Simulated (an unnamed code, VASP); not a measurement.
BaTe in VASP and in the unnamed code

```
Ba Te
1.0
     4.15666    0.00000    0.00000
     0.00000    4.15666    0.00000
     0.00000    0.00000    4.15666
Ba Te
1 1
Direct
  0.00000 0.00000 0.00000
  0.50000 0.50000 0.50000
```

Alike in both runs: task single point; functional PBEsol; k mesh 4 × 4 × 4; occupations gaussian, width 0.1 eV; no spin polarisation.

```csv
,VASP,unnamed code
version,VASP 6.6.1,unnamed code
potentials or method,"VASP PAW PBE potentials, release 64 (Ba_sv, Te), cutoff 520 eV","scalar-relativistic, plane waves, PAW"
valence electrons in the cell,16,26
```

|  | VASP | unnamed code | unnamed code less VASP |
| --- | --- | --- | --- |
| gap on the k mesh at the Fermi level (eV) | 0.49 | 0.61 | +0.125 |
| least direct gap on the mesh (eV) | 0.79 | 0.91 | +0.124 |
| pressure (GPa) | 1.0 | 0.3 | -0.68 |

VASP's potentials were made for PBE, not for PBEsol. VASP's potentials hold 16 valence electrons a cell and the unnamed code's 26, so a difference there can come from the potentials and not from the codes.

Spin-orbit coupling is off throughout.

How long it took:

|  | VASP | unnamed code |
| --- | --- | --- |
| wall time | not given | 4.8 s |
| run on | 1 core | 1 thread |
| processor | AMD EPYC 9R45 (Zen 5) | not recorded |
| launch command | `mpirun -np 1 vasp_std > vasp.out` | `dft run input.yaml --threads 1 --pin off --max-ram 1331MiB --backend cpu --events-out ev --progress --plain --runs-dir out` |

Each run was timed once on a shared host, so it is rough. A run may also have computed things that aren't shown. The unnamed code was a development build.
